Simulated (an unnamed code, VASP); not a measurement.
## YTi3 in VASP and in the unnamed code

Contents of INCAR:

```
  PREC = Accurate
  ENCUT = 600
  EDIFF = 1E-6
  ISMEAR = 0
  SIGMA = 0.1
  LREAL = F
  LASPH = T
  NELM = 100
  ALGO = Normal
  ISIF = 3
  LWAVE = F
  LCHARG = F
  GGA = PE
  IBRION = 2
  NSW = 90
  EDIFFG = -0.04
```

Contents of KPOINTS:

```
Automatic mesh
0
Gamma
  4 4 4
```

File POSCAR:

```
YTi3
1.0
    4.0958430177      0.0000000000      0.0000000000
    0.0000000000      4.0958430177      0.0000000000
    0.0000000000      0.0000000000      4.0958430177
Y Ti
1 3
Direct
    0.0000000000      0.0000000000      0.0000000000
    0.0000000000      0.5000000000      0.5000000000
    0.5000000000      0.0000000000      0.5000000000
    0.5000000000      0.5000000000      0.0000000000
```

Input for the unnamed code:

```yaml
crystal:
  lattice:
    - [4.0958430177, 0.0, 0.0]
    - [0.0, 4.0958430177, 0.0]
    - [0.0, 0.0, 4.0958430177]
  atoms:
    - { symbol: "Y", position: [0.0, 0.0, 0.0] }
    - { symbol: Ti, position: [0.0, 0.5, 0.5] }
    - { symbol: Ti, position: [0.5, 0.0, 0.5] }
    - { symbol: Ti, position: [0.5, 0.5, 0.0] }
basis:
  ecutwfc: 420
kpoints:
  mp_grid: { grid: [4, 4, 4] }
hamiltonian:
  xc: pbe
scf:
  occupations: { method: gaussian, width: 0.1 }
  lower_state_search: "off"
output:
  forces: true
  stress: true
  eigenvalues: true
relax:
  adjacent_minimum: "off"
  f_tol: 0.04
  max_steps: 70
  cell: { stress_tol: 0.4 }
```

Alike in both runs: task relaxation of cell and atoms; functional PBE; k mesh 4 × 4 × 4; occupations gaussian, width 0.1 eV; no spin polarisation.

|  | VASP | unnamed code |
| --- | --- | --- |
| version | VASP 6.6.1 | unnamed code |
| potentials or method | VASP PAW PBE potentials, release 64 (Y_sv, Ti_sv), cutoff 600 eV | scalar-relativistic, plane waves, PAW |
| valence electrons in the cell | 47 | 47 |

```csv
,VASP,unnamed code,unnamed code less VASP
"gap on the k mesh at the Fermi level, each at its own relaxed structure (eV)",none,none,-
relaxed volume (Å³/atom),20.28,20.32,+0.043
relaxed length of the cell vector where the two differ most in proportion (Å),4.329,4.332,+0.0031
```

A gap of «none» marks a metal or a gap that the smearing closes.

The k mesh is coarse, so the values compare programs but aren't converged. Noted on VASP's run: the volume moved by over 15 %.

How long it took:

- unnamed code: 8.8 s of wall time on 1 thread of an Intel Xeon 6975P-C (Granite Rapids), started by `dft run input.yaml --threads 1 --pin off --max-ram 2560MiB --backend cpu --events-out ev --progress --plain --runs-dir out`.

Each run was timed once on a host shared with other jobs, which can slow it. The unnamed code's time covers its whole relaxation, of 6 steps. The unnamed code was a development build. These times show the scale of the cost.
